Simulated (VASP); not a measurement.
Input of a VASP 6.6.1 run:

The input INCAR:

```
SYSTEM = Ir
PREC     = Accurate       ! precision mode
ENCUT    = 560            ! plane-wave cutoff, eV
EDIFF    = 1E-6           ! SCF threshold, eV
ISMEAR   = 0              ! smearing method
SIGMA    = 0.1            ! smearing width, eV
LREAL    = .False.        ! projectors in reciprocal space
LASPH    = .True.         ! aspherical terms in the spheres
NELM     = 120            ! most SCF steps
ALGO     = Normal         ! electronic algorithm
ISIF     = 2              ! what is computed and relaxed
LWAVE    = .False.        ! write WAVECAR
LCHARG   = .False.        ! write CHGCAR
GGA      = PE             ! functional
NBANDS   = 78             ! bands
GGA_COMPAT= .False.
```

The input KPOINTS:

```
regular mesh
0
Gamma
  4 4 4
  0 0 0
```

POSCAR

```
Ir
1.0
    4.7622747297     -3.3658586640      0.0000000000
    4.7622747297      3.3658586640      0.0000000000
   -1.9649492099      0.0000000000      3.9757644435
Ir
8
Direct
    0.8260000000      0.8260000000      0.1740000000
    0.1740000000      0.1740000000      0.8260000000
    0.2480000000      0.2480000000      0.1860000000
    0.7520000000      0.7520000000      0.8140000000
    0.7691000000      0.3029000000      0.1810000000
    0.6971000000      0.2309000000      0.8190000000
    0.2309000000      0.6971000000      0.8190000000
    0.3029000000      0.7691000000      0.1810000000
```

Potentials or basis: VASP PAW PBE potentials, release 64 (Ir_sv_GW).

Launch:

```console
$ cat potpaw_PBE.64/Ir_sv_GW/POTCAR > POTCAR
$ mpirun -np 1 vasp_std > vasp.out
```

Problem. Predict the largest force.

Solution. 218.452 eV/Å.

Problem. Estimate the pressure.

Solution. 536.7 GPa.

Problem. Predict the band gap on the k mesh.

Solution. Zero (bands 68 and 69 overlap by 0.56 eV).

Forces on the atoms (eV/Å):
```
Ir    -3.010    0.000  218.431
Ir     3.010    0.000 -218.431
Ir     1.872    0.000  218.386
Ir    -1.872    0.000 -218.386
Ir    -3.600    2.401  210.191
Ir     3.600    2.401 -210.191
Ir     3.600   -2.401 -210.191
Ir    -3.600   -2.401  210.191
```

Caveat: the k points lie up to 0.40 Å⁻¹ apart, too coarse for converged energies and pressures of a metal; atoms lie so close that the PAW spheres overlap strongly, which falsifies energies and pressures; spin-orbit coupling is left out, which moves the levels of the heavy elements; forces of over 1 eV/Å act on the atoms, so gaps and moduli don't describe the material at rest.

Time and hardware: the PBE single point behind this (8 atoms in its input) took 5.4 min on one MPI rank of Intel Xeon Platinum 8259CL (Skylake/Cascade Lake). The host was shared with other jobs.
